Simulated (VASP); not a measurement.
# Pb (Fm-3m) in VASP: a series of runs

Runs on Pb. Level: PBE. Tasks: relaxation of cell and atoms, single point.

Program: VASP 6.6.1. These are calculated values, not measurements. Logs are shortened: lines on timing, memory, paths and dates and some standing lists are left out, and cuts for length are marked.

## Step 1: The cell of the first run

The structure is cubic, space group Fm-3m (No. 225). The conventional cell has a = 4.930 Å, b = 4.930 Å, c = 4.930 Å, α = 90.00°, β = 90.00°, γ = 90.00°. Within 4.6 Å of Pb (site symmetry m-3m) lie 12 Pb at 3.49 Å.

## Step 2: Relaxation of cell and atoms, PBE

INCAR reads:

```
SYSTEM = Pb
ALGO = Normal ; EDIFF = 1E-7
EDIFFG = -0.002 ; ENCUT = 500
GGA = PE ; GGA_COMPAT = .False.
IBRION = 2 ; ISIF = 3
ISMEAR = 0 ; LASPH = .True.
LCHARG = .False. ; LREAL = .False.
LWAVE = .False. ; NELM = 120
NELMIN = 4 ; NSW = 100
PREC = Accurate ; SIGMA = 0.1
```

KPOINTS reads:

```
k-points
0
Gamma
  14 14 14
  0 0 0
```

POSCAR reads:

```
Pb
1.0
    0.0000000000      2.4650000000      2.4650000000
    2.4650000000      0.0000000000      2.4650000000
    2.4650000000      2.4650000000      0.0000000000
Pb
1
Direct
    0.0000000000      0.0000000000      0.0000000000
```

Potentials or basis: VASP PAW PBE potentials, release 64 (Pb_d).

The run is started by

```
$ cat potpaw_PBE.64/Pb_d/POTCAR > POTCAR
$ mpirun -np 1 vasp_std > vasp.out
```

OUTCAR:

```text
SYSTEM = Pb
   EDIFF = 1E-7
   EDIFFG = -0.002
   ENCUT = 500
   GGA = PE
   IBRION = 2
   ISIF = 3
   ISMEAR = 0
   LASPH = .True.
   LREAL = .False.
   NELM = 120
   NELMIN = 4
   NSW = 100
   PREC = Accurate

 ion  position               nearest neighbor table
   1  0.000  0.000  0.000-

  LATTYP: Found a face centered cubic cell.
 ALAT       =     4.9300000000

  Lattice vectors:

 A1 = (   0.0000000000,   2.4650000000,   2.4650000000)
 A2 = (   2.4650000000,   0.0000000000,   2.4650000000)
 A3 = (   2.4650000000,   2.4650000000,   0.0000000000)

Analysis of symmetry for initial positions (statically):
=====================================================================
 Subroutine PRICEL returns:
 Original cell was already a primitive cell.

 Routine SETGRP: Setting up the symmetry group for a
 face centered cubic supercell.

 Subroutine GETGRP returns: Found 48 space group operations
 (whereof 48 operations were pure point group operations)
 out of a pool of 48 trial point group operations.

The static configuration has the point symmetry O_h .

Analysis of symmetry for dynamics (positions and initial velocities):
=====================================================================
 Subroutine PRICEL returns:
 Original cell was already a primitive cell.

 Routine SETGRP: Setting up the symmetry group for a
 face centered cubic supercell.

 Subroutine GETGRP returns: Found 48 space group operations
 (whereof 48 operations were pure point group operations)
 out of a pool of 48 trial point group operations.

The dynamic configuration has the point symmetry O_h .

 Subroutine INISYM returns: Found 48 space group operations
 (whereof 48 operations are pure point group operations),
 and found     1 'primitive' translations

----------------------------------------------------------------------------------------

                                     Primitive cell

  volume of cell :      29.9558

  direct lattice vectors                    reciprocal lattice vectors
     0.000000000  2.465000000  2.465000000    -0.202839757  0.202839757  0.202839757
     2.465000000  0.000000000  2.465000000     0.202839757 -0.202839757  0.202839757
     2.465000000  2.465000000  0.000000000     0.202839757  0.202839757 -0.202839757

  length of vectors
     3.486036431  3.486036431  3.486036431     0.351328764  0.351328764  0.351328764

  position of ions in fractional coordinates (direct lattice)
     0.000000000  0.000000000  0.000000000

  ion indices of the primitive-cell ions
   primitive index   ion index
                 1           1

----------------------------------------------------------------------------------------

 KPOINTS: k-points

Automatic generation of k-mesh.
 Grid dimensions read from file:
 generate k-points for:   14   14   14

 Generating k-lattice:

  Cartesian coordinates                     Fractional coordinates (reciprocal lattice)
    -0.014488554  0.014488554  0.014488554     0.071428571  0.000000000  0.000000000
     0.014488554 -0.014488554  0.014488554     0.000000000  0.071428571  0.000000000
     0.014488554  0.014488554 -0.014488554     0.000000000  0.000000000  0.071428571

  Length of vectors
     0.025094912  0.025094912  0.025094912

  Shift w.r.t. Gamma in fractional coordinates (k-lattice)
     0.000000000  0.000000000  0.000000000

 Subroutine IBZKPT returns following result:
 ===========================================

 Found    104 irreducible k-points:

 Following reciprocal coordinates:
            Coordinates               Weight
  0.000000  0.000000  0.000000      1.000000
  0.071429  0.000000  0.000000      8.000000
  0.142857  0.000000  0.000000      8.000000
  0.214286  0.000000  0.000000      8.000000
  0.285714  0.000000  0.000000      8.000000
  0.357143  0.000000  0.000000      8.000000
[... 16 lines left out ...]
  0.214286  0.142857  0.000000     24.000000
  0.285714  0.142857  0.000000     24.000000
 [... further k-points ...]
   k-points           NKPTS =    104   k-points in BZ     NKDIM =    104   number of bands    NBANDS=     11
   number of dos      NEDOS =    301   number of ions     NIONS =      1
   total plane-waves  NPLWV =  21952
   dimension x,y,z NGX =    28 NGY =   28 NGZ =   28
   dimension x,y,z NGXF=    56 NGYF=   56 NGZF=   56
   ions per type =               1
   NGX,Y,Z   is equivalent  to a cutoff of  13.35, 13.35, 13.35 a.u.
   NGXF,Y,Z  is equivalent  to a cutoff of  26.71, 26.71, 26.71 a.u.
 SYSTEM =  Pb
   PREC   = accura    normal or accurate (medium, high low for compatibility)
   ISTART =      0    job   : 0-new  1-cont  2-samecut
   ICHARG =      2    charge: 1-file 2-atom 10-const
   ISPIN  =      1    spin polarized calculation?
   LNONCOLLINEAR =      F non collinear calculations
   LSORBIT =      F    spin-orbit coupling
   LASPH  =      T    aspherical Exc in radial PAW
   ENCUT  =  500.0 eV  36.75 Ry    6.06 a.u.   6.36  6.36  6.36*2*pi/ulx,y,z
   NELM   =    120;   NELMIN=  4; NELMDL= -5     # of ELM steps
   EDIFF  = 0.1E-06   stopping-criterion for ELM
   LREAL  =      F    real-space projection
   EDIFFG = -.2E-02   stopping-criterion for IOM
   NSW    =    100    number of steps for IOM
   IBRION =      2    ionic relax: 0-MD 1-quasi-New 2-CG
   NFREE  =      1    steps in history (QN), initial steepest desc. (CG)
   ISIF   =      3    stress and relaxation
   ISYM   =      2    0-nonsym 1-usesym 2-fastsym
   POTIM  = 0.5000    time-step for ionic-motion
   TEBEG  =    0.0;   TEEND  =   0.0 temperature during run
   PSTRESS=    0.0 pullay stress
   NELECT =      14.0000    total number of electrons
   NUPDOWN=      -1.0000    fix difference up-down
   EMIN   =  10.00;   EMAX   =-10.00  energy-range for DOS
   EFERMI =   0.00;   METHOD = LEGACY
   ISMEAR =     0;   SIGMA  =   0.10  broadening in eV -4-tet -1-fermi 0-gaus
   EFERMI_NEDOS =   21; number of points for ismear=-14 and -15
   IALGO  =     38    algorithm
   IMIX   =      4    mixing-type and parameters
     AMIX     =   0.40;   BMIX     =  1.00
     AMIX_MAG =   1.60;   BMIX_MAG =  1.00
  volume/ion in A,a.u.               =      29.96       202.15
  Fermi-wavevector in a.u.,A,eV,Ry     =   1.270449  2.400801 21.960358  1.614041
  Thomas-Fermi vector in A             =   2.403436
   LORBIT       =      0    0 simple, 1 ext, 2 COOP (PROOUT), +10 PAW based schemes
   GGA     = PE    functional components
   LHFCALC =     F    Hartree Fock is set to
   AEXX    =    0.0000 exact exchange contribution
   IVDW    =     0    specifies the selected vdW correction
   LEPSILON=     F    determine dielectric tensor
   LRPA    =     F    only Hartree local field effects (RPA)
 conjugate gradient relaxation of ions
 non-spin polarized calculation
 Gauss-broadening in eV      SIGMA  =   0.10
  energy-cutoff  :      500.00
  volume of cell :       29.96
 maximum number of plane-waves:       778
 NGX is ok and might be reduce to    28

--------------------------------------- Ionic step        1  -------------------------------------------

 number of electron      13.9999999 magnetization

 Free energy of the ion-electron system (eV)
  ---------------------------------------------------
  ext. energy  EPLUGINS =         0.00000000
  ---------------------------------------------------
  free energy    TOTEN  =        -3.55005959 eV

  energy without entropy =       -3.54798451  energy(sigma->0) =       -3.54902205

 E-fermi :   7.4653     XC(G=0): -10.2434

 val. band max:        7.4601355110   @ k =  -0.2857   0.2857   0.0714
 cond. band min:       7.4838990369   @ k =   0.3571   0.2143   0.0000
 fundamental gap:      0.0237635258
 Fermi energy:         7.4652772097

 k-point     1 :       0.0000    0.0000    0.0000
  band No.  band energies     occupation
      1      -9.6616      2.00000
      2      -9.6616      2.00000
      3      -9.6616      2.00000
      4      -9.5163      2.00000
      5      -9.5163      2.00000
      6      -4.4181      2.00000
      7      14.9345      0.00000
      8      14.9345      0.00000
      9      14.9345      0.00000
     10      17.1898      0.00000
     11      18.9149      0.00000

 k-point     2 :       0.0714    0.0000    0.0000
  band No.  band energies     occupation
      1      -9.6618      2.00000
      2      -9.6540      2.00000
      3      -9.6540      2.00000
      4      -9.5168      2.00000
      5      -9.5168      2.00000
      6      -4.3186      2.00000
      7      13.7255      0.00000
      8      14.8089      0.00000
      9      14.8089      0.00000
     10      16.9713      0.00000
     11      19.4315      0.00000
[... 435 lines left out ...]
 POSITION                                       TOTAL-FORCE (eV/Angst)
 -----------------------------------------------------------------------------------
      2.52075      2.52075     -0.00000         0.000000      0.000000      0.000000
 -----------------------------------------------------------------------------------
    total drift:                                0.000000      0.000000     -0.000000

  FREE ENERGIE OF THE ION-ELECTRON SYSTEM (eV)
  ---------------------------------------------------
  free  energy   TOTEN  =        -3.5681139836 eV

  energy  without entropy=       -3.5658332744  energy(sigma->0) =       -3.56697363

--------------------------------------- Ionic step        5  -------------------------------------------

 number of electron      14.0000003 magnetization

 Free energy of the ion-electron system (eV)
  ---------------------------------------------------
  ext. energy  EPLUGINS =         0.00000000
  ---------------------------------------------------
  free energy    TOTEN  =        -3.56811811 eV

  energy without entropy =       -3.56583620  energy(sigma->0) =       -3.56697715

 E-fermi :   6.6997     XC(G=0):  -9.9287

 val. band max:        6.6942536557   @ k =   0.3571   0.2857   0.0000
 cond. band min:       6.7474363393   @ k =  -0.2857   0.2857   0.0714
 fundamental gap:      0.0531826837
 Fermi energy:         6.6997404405

 k-point     1 :       0.0000    0.0000    0.0000
  band No.  band energies     occupation
      1     -10.3441      2.00000
      2     -10.3441      2.00000
      3     -10.3441      2.00000
      4     -10.2258      2.00000
      5     -10.2258      2.00000
      6      -4.7072      2.00000
      7      13.6915      0.00000
      8      13.6915      0.00000
      9      13.6915      0.00000
     10      16.4170      0.00000
     11      17.3506      0.00000

 k-point     2 :       0.0714    0.0000    0.0000
  band No.  band energies     occupation
      1     -10.3441      2.00000
      2     -10.3378      2.00000
      3     -10.3378      2.00000
      4     -10.2261      2.00000
      5     -10.2261      2.00000
      6      -4.6144      2.00000
      7      12.5556      0.00000
      8      13.5755      0.00000
      9      13.5755      0.00000
     10      16.1389      0.00000
     11      17.9316      0.00000
[... 330 lines left out ...]
 POSITION                                       TOTAL-FORCE (eV/Angst)
 -----------------------------------------------------------------------------------
      0.00000      0.00000      0.00000        -0.000000     -0.000000     -0.000000
 -----------------------------------------------------------------------------------
    total drift:                               -0.000000     -0.000000     -0.000000

  FREE ENERGIE OF THE ION-ELECTRON SYSTEM (eV)
  ---------------------------------------------------
  free  energy   TOTEN  =        -3.5681181079 eV

  energy  without entropy=       -3.5658361953  energy(sigma->0) =       -3.56697715

 reached required accuracy - stopping structural energy minimisation
```

Wall time 2 min (1 thread of Intel Xeon 8481C, shared host); peak memory 0.18 GiB.

Results:

```yaml
Free_energy: -3.5681 eV
Relaxed_volume: 32.00 Å³/atom
Relaxed_cell: a = 3.564 Å, b = 3.564 Å, c = 3.564 Å, α = 60.00°, β = 60.00°, γ = 60.00°
Space_group_after_relaxing_to_0.1_Å: Fm-3m (No. 225)
Energy_gained_by_relaxing: 18.1 meV/atom
Ionic_steps: 5
Pressure_after_relaxing: 0.0 GPa
Band_gap_on_the_k_mesh: zero (bands 7 and 8 overlap by 8.45 eV)
```

Step by step:
```tsv
step	energy change (eV)	largest force (eV/Å)	pressure (GPa)	volume (Å³)
1	0.0000	0.0000	3.03	29.96
2	-0.0172	0.0000	-0.56	32.48
3	-0.0181	0.0000	0.01	31.99
4	-0.0181	0.0000	-0.04	32.03
5	-0.0181	0.0000	0.00	32.00
```

Final structure:
```
Pb
1.0
     0.00000    2.51991    2.51991
     2.51991    0.00000    2.51991
     2.51991    2.51991    0.00000
Pb
1
Direct
  0.00000 0.00000 0.00000
```

Levels at points of the mesh, in eV from the Fermi level:
```
           k point  band 5  band 6  band 7  band 8  band 9  band 10
(0.00, 0.00, 0.00)  -16.93  -11.41    6.99    6.99    6.99     9.72
(0.50, 0.00, 0.00)  -16.81   -8.09   -3.95    5.28    5.28     8.99
(0.50, 0.50, 0.00)  -16.78   -6.80   -3.07    1.98    1.98     5.22
```

Caveat: spin-orbit coupling is left out, which moves the levels of the heavy elements.

## Step 3: Single point, PBE

This run uses another cell than the first one, of 32.04 Å³/atom.

INCAR reads:

```
ALGO = Normal ; EDIFF = 1E-6
ENCUT = 500 ; GGA = PE
GGA_COMPAT = False ; ISIF = 2
ISMEAR = 0 ; LASPH = True
LCHARG = False ; LREAL = False
LWAVE = False ; NBANDS = 13
NELM = 120 ; PREC = Accurate
SIGMA = 0.1
```

KPOINTS reads:

```
k-points
0
Gamma
  14 14 14
```

POSCAR reads:

```
Pb
1.0
    0.0000000000      2.5209399530      2.5209399530
    2.5209399530      0.0000000000      2.5209399530
    2.5209399530      2.5209399530      0.0000000000
Pb
1
Direct
    0.0000000000      0.0000000000      0.0000000000
```

Potentials or basis: VASP PAW PBE potentials, release 64 (Pb_d).

The run is started by

```
$ cat potpaw_PBE.64/Pb_d/POTCAR > POTCAR
$ mpirun -np 1 vasp_std > vasp.out
```

Wall time 35 s (1 thread of Intel Xeon 8481C, shared host); peak memory 0.18 GiB.

Results (log left out):

```yaml
Free_energy: -3.5689 eV
Pressure: -0.1 GPa
Band_gap_on_the_k_mesh: zero (bands 7 and 8 overlap by 8.44 eV)
```

Levels at points of the mesh, in eV from the Fermi level:
| k point | band 5 | band 6 | band 7 | band 8 | band 9 | band 10 |
| --- | --- | --- | --- | --- | --- | --- |
| (0.00, 0.00, 0.00) | -16.92 | -11.40 | 6.98 | 6.98 | 6.98 | 9.72 |
| (0.50, 0.00, 0.00) | -16.81 | -8.09 | -3.94 | 5.27 | 5.27 | 8.98 |
| (0.50, 0.50, 0.00) | -16.78 | -6.80 | -3.06 | 1.98 | 1.98 | 5.22 |

Caveat: spin-orbit coupling is left out, which moves the levels of the heavy elements.

The gap in the log of VASP goes by the Fermi energy; the results here count the filled bands.